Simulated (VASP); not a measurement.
# C: single point with PBE+D3(BJ)

C, a slab with vacuum:

```
C
1.0
     2.46567    0.00000    0.00000
    -1.23283    2.09262    0.00000
     0.00000    0.00000   26.00240
C
2
Direct
  0.66719 0.33438 0.50000
  0.33281 0.66562 0.50000
```

This cell differs from its parent crystal: strain along y -0.020, then relaxed in part.

```json
{
  "Program": "VASP 6.6.1",
  "Task": "single point",
  "Functional": "PBE",
  "Dispersion": "D3(BJ)",
  "Potentials or basis": "VASP PAW PBE potentials, release 64 (C)",
  "Cutoff": "520 eV",
  "k mesh": "21 × 21 × 1",
  "Occupations": "gaussian, width 0.1 eV",
  "Spin": "no spin polarisation",
  "Dipole correction": "yes",
  "Further INCAR settings": "ALGO = Normal; EDIFF = 1e-07; NBANDS = 11"
}
```

```
Dispersion energy per atom             : -0.089 eV
Ionisation potential of the upper face : 4.26 eV
```

Forces in eV/Å, atoms in the order of the input:
```
C    0.000  0.003  0.000
C    0.000 -0.003  0.000
```

It took 110 s on 1 thread of Intel(R) Xeon(R) 6975P-C (Granite Rapids), on a shared host, peak memory 0.33 GiB.

Caveat: the cell differs from its parent crystal (strain along y -0.020, then relaxed in part).
